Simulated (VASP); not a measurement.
# Zr3Si (Pm-3m) in VASP: settings compared

The runs below take Zr3Si through single point, with PBEsol, PBE, LDA.

Program: VASP 6.6.1. These are calculated values, not measurements. Logs are shortened: lines on timing, memory, paths and dates and some standing lists are left out, and cuts for length are marked.

**1. The cell of the first run**

The structure is cubic, space group Pm-3m (No. 221). The conventional cell has a = 4.308 Å, b = 4.308 Å, c = 4.308 Å, α = 90.00°, β = 90.00°, γ = 90.00°. Within 4.0 Å of Zr (site symmetry 4/mmm) lie 8 Zr at 3.05 Å and 4 Si at 3.05 Å. Within 4.0 Å of Si (site symmetry m-3m) lie 12 Zr at 3.05 Å.

**2. Single point, PBEsol**

Input file INCAR:

```
  PREC = Accurate
  ENCUT = 500
  EDIFF = 1E-6
  ISMEAR = 0
  SIGMA = 0.05
  LREAL = F
  LASPH = T
  NELM = 120
  ALGO = Normal
  ISIF = 2
  LWAVE = F
  LCHARG = F
  GGA = PS
  NBANDS = 28
  GGA_COMPAT = F
```

Input file KPOINTS:

```
Automatic mesh
0
Gamma
  8 8 8
```

Input file POSCAR:

```
Zr3Si
1.0
    4.3082686465      0.0000000000      0.0000000000
    0.0000000000      4.3082686465      0.0000000000
    0.0000000000      0.0000000000      4.3082686465
Zr Si
3 1
Direct
    0.0000000000      0.5000000000      0.5000000000
    0.5000000000      0.5000000000      0.0000000000
    0.5000000000      0.0000000000      0.5000000000
    0.0000000000      0.0000000000      0.0000000000
```

Potentials or basis: VASP PAW PBE potentials, release 64 (Zr_sv, Si).

Command:

```bash
> cat potpaw_PBE.64/Zr_sv/POTCAR potpaw_PBE.64/Si/POTCAR > POTCAR
> mpirun -np 1 vasp_std > vasp.out
```

OUTCAR:

```text
PREC = Accurate
   ENCUT = 500
   EDIFF = 1E-6
   ISMEAR = 0
   LREAL = F
   LASPH = T
   NELM = 120
   ISIF = 2
   GGA = PS

 ion  position               nearest neighbor table
   1  0.000  0.500  0.500-   2 3.05   3 3.05   4 3.05   2 3.05   4 3.05   3 3.05   4 3.05   4 3.05
                             2 3.05   3 3.05   2 3.05   3 3.05
   2  0.500  0.500  0.000-   1 3.05   3 3.05   4 3.05   1 3.05   3 3.05   3 3.05   4 3.05   3 3.05
                             1 3.05   4 3.05   1 3.05   4 3.05
   3  0.500  0.000  0.500-   1 3.05   2 3.05   4 3.05   2 3.05   4 3.05   1 3.05   2 3.05   2 3.05
                             1 3.05   4 3.05   4 3.05   1 3.05
   4  0.000  0.000  0.000-   1 3.05   2 3.05   3 3.05   1 3.05   3 3.05   1 3.05   2 3.05   1 3.05
                             2 3.05   3 3.05   3 3.05   2 3.05

  LATTYP: Found a simple cubic cell.
 ALAT       =     4.3082686465

  Lattice vectors:

 A1 = (   4.3082686465,   0.0000000000,   0.0000000000)
 A2 = (   0.0000000000,   4.3082686465,   0.0000000000)
 A3 = (   0.0000000000,   0.0000000000,   4.3082686465)

Analysis of symmetry for initial positions (statically):
=====================================================================
 Subroutine PRICEL returns:
 Original cell was already a primitive cell.

 Routine SETGRP: Setting up the symmetry group for a
 simple cubic supercell.

 Subroutine GETGRP returns: Found 48 space group operations
 (whereof 48 operations were pure point group operations)
 out of a pool of 48 trial point group operations.

The static configuration has the point symmetry O_h .

Analysis of symmetry for dynamics (positions and initial velocities):
=====================================================================
 Subroutine PRICEL returns:
 Original cell was already a primitive cell.

 Routine SETGRP: Setting up the symmetry group for a
 simple cubic supercell.

 Subroutine GETGRP returns: Found 48 space group operations
 (whereof 48 operations were pure point group operations)
 out of a pool of 48 trial point group operations.

The dynamic configuration has the point symmetry O_h .

 Subroutine INISYM returns: Found 48 space group operations
 (whereof 48 operations are pure point group operations),
 and found     1 'primitive' translations

----------------------------------------------------------------------------------------

                                     Primitive cell

  volume of cell :      79.9665

  direct lattice vectors                    reciprocal lattice vectors
     4.308268647  0.000000000  0.000000000     0.232111802  0.000000000  0.000000000
     0.000000000  4.308268647  0.000000000     0.000000000  0.232111802  0.000000000
     0.000000000  0.000000000  4.308268647     0.000000000  0.000000000  0.232111802

  length of vectors
     4.308268647  4.308268647  4.308268647     0.232111802  0.232111802  0.232111802

  position of ions in fractional coordinates (direct lattice)
     0.000000000  0.500000000  0.500000000
     0.500000000  0.500000000  0.000000000
     0.500000000  0.000000000  0.500000000
     0.000000000  0.000000000  0.000000000

  ion indices of the primitive-cell ions
   primitive index   ion index
                 1           1
                 2           2
                 3           3
                 4           4

----------------------------------------------------------------------------------------

 KPOINTS: Automatic mesh

Automatic generation of k-mesh.
 Grid dimensions read from file:
 generate k-points for:    8    8    8

 Generating k-lattice:

  Cartesian coordinates                     Fractional coordinates (reciprocal lattice)
     0.029013975  0.000000000  0.000000000     0.125000000  0.000000000  0.000000000
     0.000000000  0.029013975  0.000000000     0.000000000  0.125000000  0.000000000
     0.000000000  0.000000000  0.029013975     0.000000000  0.000000000  0.125000000

  Length of vectors
     0.029013975  0.029013975  0.029013975

  Shift w.r.t. Gamma in fractional coordinates (k-lattice)
     0.000000000  0.000000000  0.000000000

 Subroutine IBZKPT returns following result:
 ===========================================

 Found     35 irreducible k-points:

 Following reciprocal coordinates:
            Coordinates               Weight
  0.000000  0.000000  0.000000      1.000000
  0.125000  0.000000  0.000000      6.000000
  0.250000  0.000000  0.000000      6.000000
  0.375000  0.000000  0.000000      6.000000
  0.500000  0.000000  0.000000      3.000000
  0.125000  0.125000  0.000000     12.000000
[... 16 lines left out ...]
  0.375000  0.375000  0.125000     24.000000
  0.500000  0.375000  0.125000     24.000000
 [... further k-points ...]
   k-points           NKPTS =     35   k-points in BZ     NKDIM =     35   number of bands    NBANDS=     28
   number of dos      NEDOS =    301   number of ions     NIONS =      4
   total plane-waves  NPLWV =  32768
   dimension x,y,z NGX =    32 NGY =   32 NGZ =   32
   dimension x,y,z NGXF=    64 NGYF=   64 NGZF=   64
   ions per type =               3   1
   NGX,Y,Z   is equivalent  to a cutoff of  12.35, 12.35, 12.35 a.u.
   NGXF,Y,Z  is equivalent  to a cutoff of  24.70, 24.70, 24.70 a.u.
 SYSTEM =  unknown system
   PREC   = accura    normal or accurate (medium, high low for compatibility)
   ISTART =      0    job   : 0-new  1-cont  2-samecut
   ICHARG =      2    charge: 1-file 2-atom 10-const
   ISPIN  =      1    spin polarized calculation?
   LNONCOLLINEAR =      F non collinear calculations
   LSORBIT =      F    spin-orbit coupling
   LASPH  =      T    aspherical Exc in radial PAW
   ENCUT  =  500.0 eV  36.75 Ry    6.06 a.u.   7.85  7.85  7.85*2*pi/ulx,y,z
   NELM   =    120;   NELMIN=  2; NELMDL= -5     # of ELM steps
   EDIFF  = 0.1E-05   stopping-criterion for ELM
   LREAL  =      F    real-space projection
   EDIFFG = 0.1E-04   stopping-criterion for IOM
   NSW    =      0    number of steps for IOM
   IBRION =     -1    ionic relax: 0-MD 1-quasi-New 2-CG
   NFREE  =      0    steps in history (QN), initial steepest desc. (CG)
   ISIF   =      2    stress and relaxation
   ISYM   =      2    0-nonsym 1-usesym 2-fastsym
   POTIM  = 0.5000    time-step for ionic-motion
   TEBEG  =    0.0;   TEEND  =   0.0 temperature during run
   PSTRESS=    0.0 pullay stress
   NELECT =      40.0000    total number of electrons
   NUPDOWN=      -1.0000    fix difference up-down
   EMIN   =  10.00;   EMAX   =-10.00  energy-range for DOS
   EFERMI =   0.00;   METHOD = LEGACY
   ISMEAR =     0;   SIGMA  =   0.05  broadening in eV -4-tet -1-fermi 0-gaus
   EFERMI_NEDOS =   21; number of points for ismear=-14 and -15
   IALGO  =     38    algorithm
   IMIX   =      4    mixing-type and parameters
     AMIX     =   0.40;   BMIX     =  1.00
     AMIX_MAG =   1.60;   BMIX_MAG =  1.00
  volume/ion in A,a.u.               =      19.99       134.91
  Fermi-wavevector in a.u.,A,eV,Ry     =   1.299547  2.455788 22.977830  1.688823
  Thomas-Fermi vector in A             =   2.430804
   LORBIT       =      0    0 simple, 1 ext, 2 COOP (PROOUT), +10 PAW based schemes
   GGA     = PS    functional components
   LHFCALC =     F    Hartree Fock is set to
   AEXX    =    0.0000 exact exchange contribution
   IVDW    =     0    specifies the selected vdW correction
   LEPSILON=     F    determine dielectric tensor
   LRPA    =     F    only Hartree local field effects (RPA)
 non-spin polarized calculation
 Gauss-broadening in eV      SIGMA  =   0.05
  energy-cutoff  :      500.00
  volume of cell :       79.97
 maximum number of plane-waves:      2048
 NGX is ok and might be reduce to    32
   NGX = 15   NGY = 15   NGZ = 15

 number of electron      40.0000002 magnetization

 Free energy of the ion-electron system (eV)
  ---------------------------------------------------
  ext. energy  EPLUGINS =         0.00000000
  ---------------------------------------------------
  free energy    TOTEN  =       -34.65003574 eV

  energy without entropy =      -34.64381302  energy(sigma->0) =      -34.64692438

 E-fermi :   9.6174     XC(G=0): -11.4458

 val. band max:        9.6046480884   @ k =   0.3750   0.2500   0.0000
 cond. band min:       9.6234379909   @ k =   0.3750   0.1250   0.0000
 fundamental gap:      0.0187899025
 Fermi energy:         9.6174351544

 k-point     1 :       0.0000    0.0000    0.0000
  band No.  band energies     occupation
      1     -39.0116      2.00000
      2     -38.7543      2.00000
      3     -38.7543      2.00000
      4     -17.4950      2.00000
      5     -17.4950      2.00000
      6     -17.4950      2.00000
[... 20 lines left out ...]
     27      14.1452      0.00000
     28      14.1452      0.00000

 k-point     2 :       0.1250    0.0000    0.0000
  band No.  band energies     occupation
      1     -39.0030      2.00000
      2     -38.7630      2.00000
      3     -38.7542      2.00000
      4     -17.4734      2.00000
      5     -17.4734      2.00000
      6     -17.4642      2.00000
[... 20 lines left out ...]
     27      13.8314      0.00000
     28      14.1577      0.00000

 k-point     3 :       0.2500    0.0000    0.0000
  band No.  band energies     occupation
      1     -38.9791      2.00000
      2     -38.7873      2.00000
      3     -38.7538      2.00000
      4     -17.4146      2.00000
      5     -17.4146      2.00000
      6     -17.3753      2.00000
[... 20 lines left out ...]
     27      13.5342      0.00000
     28      13.9685      0.00000

 k-point     4 :       0.3750    0.0000    0.0000
  band No.  band energies     occupation
      1     -38.9465      2.00000
      2     -38.8202      2.00000
      3     -38.7535      2.00000
      4     -17.3398      2.00000
      5     -17.3398      2.00000
      6     -17.2436      2.00000
[... 578 lines left out ...]
     27      12.7782      0.00000
     28      13.1094      0.00000

 k-point    23 :       0.3750    0.3750    0.1250
  band No.  band energies     occupation
      1     -38.8894      2.00000
      2     -38.8268      2.00000
      3     -38.8021      2.00000
      4     -17.4836      2.00000
      5     -17.3787      2.00000
      6     -17.1914      2.00000
[... 20 lines left out ...]
     27      12.7994      0.00000
     28      12.8171      0.00000

 k-point    24 :       0.5000    0.3750    0.1250
  band No.  band energies     occupation
      1     -38.8699      2.00000
      2     -38.8393      2.00000
      3     -38.8088      2.00000
      4     -17.4514      2.00000
      5     -17.4419      2.00000
      6     -17.1979      2.00000
[... 20 lines left out ...]
     27      12.4738      0.00000
     28      13.0439      0.00000

 [... further k-points ...]
[... 5 lines left out ...]
  --------------------------------------------------------------------------------------
  -------------------------------------------------------------------------------------
  Total       -1.9383252     -1.9383252     -1.9383252     -0.0000000     -0.0000000     -0.0000000
  in kB      -38.8354993    -38.8354993    -38.8354993     -0.0000000     -0.0000000     -0.0000000
  external PRESSURE =     -38.8354993 kB  Pullay stress =       0.0000000 kB

 VOLUME and BASIS-vectors are now :
 -----------------------------------------------------------------------------
  energy-cutoff  :      500.00
  volume of cell :       79.97
      direct lattice vectors                 reciprocal lattice vectors
     4.308268647  0.000000000  0.000000000     0.232111802  0.000000000  0.000000000
     0.000000000  4.308268647  0.000000000     0.000000000  0.232111802  0.000000000
     0.000000000  0.000000000  4.308268647     0.000000000  0.000000000  0.232111802

 POSITION                                       TOTAL-FORCE (eV/Angst)
 -----------------------------------------------------------------------------------
      0.00000      2.15413      2.15413         0.000000      0.000000      0.000000
      2.15413      2.15413      0.00000         0.000000      0.000000      0.000000
      2.15413      0.00000      2.15413         0.000000      0.000000      0.000000
      0.00000      0.00000      0.00000         0.000000      0.000000      0.000000
 -----------------------------------------------------------------------------------
    total drift:                                0.000000     -0.000000     -0.000000

  FREE ENERGIE OF THE ION-ELECTRON SYSTEM (eV)
  ---------------------------------------------------
  free  energy   TOTEN  =       -34.6500357441 eV

  energy  without entropy=      -34.6438130191  energy(sigma->0) =      -34.64692438
```

It took 67 s on 1 thread of Intel Xeon 8481C, shared host; peak memory 0.21 GiB.

Results:

```yaml
Free_energy: -34.6500 eV
Pressure: -3.9 GPa
Band_gap_on_the_k_mesh: zero (bands 20 and 21 overlap by 1.15 eV)
```

Caveat: the cell stands under tension; the PAW data sets were made with another functional, which shifts forces and pressure a little.

[end of part 1 of 2]

The gap in the log of VASP goes by the Fermi energy; the results here count the filled bands.